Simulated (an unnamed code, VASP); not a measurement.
**Two plane-wave programs on InPN**

Contents of INCAR:

```
SYSTEM = InPN
PREC = Accurate
ENCUT = 520
EDIFF = 1E-6
ISMEAR = 0
SIGMA = 0.05
LREAL = .False.
LASPH = .True.
NELM = 120
ALGO = Normal
ISIF = 2
LWAVE = .False.
LCHARG = .False.
LDIPOL = .True.
IDIPOL = 3
DIPOL = 0.5 0.5 0.360
GGA = PE
IVDW = 12
NBANDS = 32
GGA_COMPAT = .False.
NELMDL = -8
```

KPOINTS

```
regular mesh
0
Gamma
  9 9 1
  0 0 0
```

Contents of POSCAR:

```
InPN
1.0
    4.1676117152      0.0000000000      0.0000000000
   -2.0838058576      3.6092576185      0.0000000000
    0.0000000000      0.0000000000     22.7556022566
P In N
2 2 2
Direct
    0.0000000000      0.0000000000      0.1757808892
    0.3333333333      0.6666666667      0.3347508268
    0.3333333333      0.6666666667      0.2131655372
    0.6666666667      0.3333333333      0.3627942765
    0.8888888889      1.0000000000      0.5122080323
    0.8888888889      1.0000000000      0.5605477769
```

Input for the unnamed code:

```yaml
crystal:
  lattice:
    - [4.1676117152, 0.0, 0.0]
    - [-2.0838058576, 3.6092576185, 0.0]
    - [0.0, 0.0, 22.7556022566]
  atoms:
    - { symbol: P, position: [0.0, 0.0, 0.1757808892] }
    - { symbol: In, position: [0.3333333333, 0.6666666667, 0.2131655372] }
    - { symbol: P, position: [0.3333333333, 0.6666666667, 0.3347508268] }
    - { symbol: In, position: [0.6666666667, 0.3333333333, 0.3627942765] }
    - { symbol: "N", position: [0.8888888889, 1.0, 0.5122080323] }
    - { symbol: "N", position: [0.8888888889, 1.0, 0.5605477769] }
basis:
  ecutwfc: 420
kpoints:
  mp_grid: { grid: [9, 9, 1] }
hamiltonian:
  xc: pbe
  pseudopotentials: { kind: paw, paw: { folder: soft_1 } }
  dispersion: d3bj
scf:
  occupations: { method: gaussian, width: 0.05 }
output:
  forces: true
  eigenvalues: true
efield:
  axis: 3
  dipole_correction: true
  ramp_width: 0.04
```

Alike in both runs: task single point; functional PBE; dispersion D3(BJ); k mesh 9 × 9 × 1; occupations gaussian, width 0.05 eV; no spin polarisation.

|  | VASP | unnamed code |
| --- | --- | --- |
| version | VASP 6.6.1 | unnamed code |
| potentials or method | VASP PAW PBE potentials, release 64 (P, In_d, N) | scalar-relativistic, plane waves, PAW |
| plane-wave cutoff (eV) | 520 | 420 |
| valence electrons in the cell | 46 | 46 |

The unnamed code gave:

* gap on the k mesh at the Fermi level (eV): none
* rms of the force components (eV/Å): 0.253

Estimate VASP's values.

gap on the k mesh at the Fermi level (eV): none; rms of the force components (eV/Å): 0.789.

A gap of «none» marks a metal or a gap that the smearing closes. One of these differences is far larger than is usual between the two programs; its cause wasn't traced.

Noted on VASP's run: the standard files for N, O and F lose accuracy on very short bonds.

How long it took:

- unnamed code: 58 s of wall time on 1 thread of an Arm Neoverse V2, started by `dft run input.yaml --threads 1 --pin off --max-ram 3072MiB --backend cpu --events-out ev --progress --plain --runs-dir out`.

Each run was timed once on a shared host, so it is rough. A run may also have computed things that aren't shown. The unnamed code was a development build. These times show the scale of the cost.
